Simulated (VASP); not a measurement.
Write the native input for VASP 6.6.1 that does the following.

* Task: single point
* Functional: PBE
* Potentials or basis: VASP PAW PBE potentials, release 64 (Cu, I)
* Cutoff: 520 eV
* k mesh: 4 × 4 × 1
* Occupations: gaussian, width 0.1 eV
* Spin: collinear spin
* Starting moments: [1.0, 0.0] μB
* Dipole correction: yes
* Further INCAR settings: ALGO = Normal; EDIFF = 1e-07; NBANDS = 20

The structure of CuI lies in POSCAR:

```
CuI
1.0
    6.4092930000      0.0000000000      0.0000000000
   -0.2283080000      6.4052250000      0.0000000000
    0.0000000000      0.0000000000     14.0000000000
Cu I
1 1
Direct
    0.5000000000      0.5000000000      0.5000000000
    0.0000000000      0.0000000000      0.5000000000
```

The cell was generated, and may not be a known phase.

These files were run (other wordings do the same):

INCAR

```
SYSTEM = CuI
PREC = Accurate
ENCUT = 520
EDIFF = 1E-7
ISMEAR = 0
SIGMA = 0.1
LREAL = .False.
LASPH = .True.
NELM = 150
ALGO = Normal
ISIF = 2
LWAVE = .False.
LCHARG = .True.
ISPIN = 2
MAGMOM = 1 0
LORBIT = 11
LMAXMIX = 4
LDIPOL = .True.
IDIPOL = 3
DIPOL = 0.5 0.5 0.500
GGA = PE
LELF = .True.
LVHAR = .True.
LVACPOTAV = .True.
NBANDS = 20
```

KPOINTS

```
Automatic mesh
0
Gamma
  4 4 1
  0 0 0
```

Potentials or basis: VASP PAW PBE potentials, release 64 (Cu, I).

The run is started by

```bash
$ cat potpaw_PBE.64/Cu/POTCAR potpaw_PBE.64/I/POTCAR > POTCAR
$ mpirun -np 1 vasp_std > vasp.out
```

Results of the run:

```yaml
Band_gap_on_the_k_mesh: 0.15 eV (least direct gap 0.18 eV)
Net_moment: -0.01 μB per cell
Valence_electrons_inside_the_program's_atomic_spheres: Cu 9.67; I 4.22
```

Caveat: semilocal functionals underestimate gaps, and a narrow one can read as zero; spin-orbit coupling is left out, which moves the levels of the heavy elements.

Wall time 4.5 min on 1 thread of AMD EPYC 9R45 96-Core Processor (Zen 5), on a shared host, peak memory 0.77 GiB.
